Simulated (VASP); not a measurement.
Wanted: the native input for a VASP 6.6.1 run.

| Quantity | Value |
| --- | --- |
| Task | single point |
| Functional | PBE |
| Dispersion | D3(BJ) |
| Potentials or basis | VASP PAW PBE potentials, release 64 (C, H, S, O) |
| Cutoff | 520 eV |
| k mesh | 1 × 1 × 1 |
| Occupations | fermi-dirac, width 0.05 eV |
| Spin | no spin polarisation |
| Dipole correction | no |
| Further INCAR settings | LREAL = Auto; ALGO = Normal; EDIFF = 1e-06; NBANDS = 96 |

The structure of H2CSO2 lies in POSCAR:

```
H2CSO2
1.0
    8.2031320000      0.0000000000      0.0000000000
    0.0000000000      8.2031320000      0.0000000000
    0.0000000000      0.0000000000      8.2031320000
C H S O
6 12 6 12
Direct
    0.4151828838      0.5792299819      0.2389209390
    0.5236780293      0.6920161714      0.2027883984
    0.8856495300      0.0471283407      0.1182962800
    0.8373509045     -0.0285622613     -0.0185051271
    0.6079751002      0.3143433508      0.4727218823
    0.6037328181      0.1683990944      0.5432802983
    0.3496835111      0.5034296656      0.1514543469
    0.3900949052      0.5625168533      0.3663844493
    0.5606395216      0.7243330962      0.0771046961
    0.5559827637      0.7697913431      0.3047982161
    1.0113819941      0.0691321315      0.1379351204
    0.8044732183      0.0901850659      0.2108219153
    0.9261218764     -0.0722894621     -0.1020829605
    0.7151171041     -0.0556007145     -0.0468113886
    0.6532626806      0.3342991433      0.3500492251
    0.5894577827      0.4218876400      0.5412444905
    0.6553472503      0.0573195701      0.4943111972
    0.5614440923      0.1567815805      0.6739986629
    0.1730558523      0.3070290713      0.8129943539
   -0.0968532507      0.6743765674      0.5689290383
    0.4024194661      0.7827985701      0.6976481666
    0.2338618957      0.1899152665      0.4403927671
    0.0504563379      0.6960024537      0.0773241245
    0.6995742602      0.3498663681      0.9003878031
    0.3074191662      0.4218998305      0.8310240528
    0.1802116557      0.1534779643      0.8982910430
   -0.1219899911      0.8404716637      0.6268825127
    0.0680471800      0.6276505120      0.5237755530
    0.4654807456      0.8798468682      0.8366926194
    0.5222273639      0.7045235893      0.5898113062
    0.2020935418      0.2384577013      0.2781132865
    0.2285468526      0.0149089397      0.4766837837
    0.1238917038      0.7085586335     -0.0865766880
   -0.0586361404      0.5624315201      0.1065934328
    0.5950410160      0.2731030050      1.0242551260
    0.6534699186      0.5126700387      0.8478225146
```

These files were run (other wordings do the same):

INCAR

```
SYSTEM = H2CSO2
ALGO = Normal
EDIFF = 1E-6
ENCUT = 520
GGA = PE
GGA_COMPAT = .False.
ISIF = 2
ISMEAR = -1
IVDW = 12
LASPH = .True.
LCHARG = .False.
LREAL = Auto
LWAVE = .False.
NBANDS = 96
NELM = 120
PREC = Accurate
SIGMA = 0.05
```

KPOINTS

```
k-points
0
Gamma
  1 1 1
  0 0 0
```

Potentials or basis: VASP PAW PBE potentials, release 64 (C, H, S, O).

The run is started by

```sh
$ cat potpaw_PBE.64/C/POTCAR potpaw_PBE.64/H/POTCAR potpaw_PBE.64/S/POTCAR potpaw_PBE.64/O/POTCAR > POTCAR
$ mpirun -np 1 vasp_gam > vasp.out
```

Results of the run:

| Property | Result |
| --- | --- |
| Pressure | 0.5 GPa |
| Largest force | 2.405 eV/Å |
| Band gap on the k mesh | 1.87 eV |
| Dispersion energy per atom | -0.071 eV |

Caveat: the k points lie up to 0.77 Å⁻¹ apart.

Run time: 74 s on 1 thread of Intel Xeon 8481C, on a shared host, peak memory 0.57 GiB.
